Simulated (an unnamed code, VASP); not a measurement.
Two plane-wave programs on Ag

```
Ag
1.0
    -3.15144    3.58270    1.44456
     3.58270   -3.15144    1.44456
     2.06873    2.06873   -0.65470
Ag
2
Direct
  0.00907 0.99093 0.00000
  0.74093 0.25907 0.50000
```

Alike in both runs: task single point; functional BLYP; k mesh 13 × 13 × 12; occupations fermi-dirac, width 0.1 eV; no spin polarisation.

|  | VASP | unnamed code |
| --- | --- | --- |
| version | VASP 6.6.1 | unnamed code |
| potentials or method | VASP PAW PBE potentials, release 64 (Ag) | plane waves (420 eV) with PAW, scalar-relativistic |
| plane-wave cutoff (eV) | 500 | 420 |
| valence electrons in the cell | 22 | 38 |

VASP gave:

| Property | Result |
| --- | --- |
| pressure (GPa) | -2.0 |
| traceless stress, the component that is largest in VASP (GPa) | 0.13 |

Task: What did the unnamed code give for the same quantities?

Result: Pressure (GPa): -2.2; traceless stress, the component that is largest in VASP (GPa): 0.14.

VASP's potentials were made for PBE, not for BLYP. The functional is the same, so the differences come from potentials, cutoffs and numerics. VASP's potentials hold 22 valence electrons a cell and the unnamed code's 38, so a difference there can come from the potentials and not from the codes.

Cost of the runs:

- unnamed code: 10 s of wall time on 2 threads of an Arm Neoverse V2, started by `dft run input.yaml --threads 2 --pin off --max-ram 5120MiB --backend cpu --events-out ev --progress --plain --runs-dir out`.

Each time is that of a single run on a host shared with other jobs, which can slow it. A time includes anything else that the run computed. The unnamed code was a development build. These times show the scale of the cost.
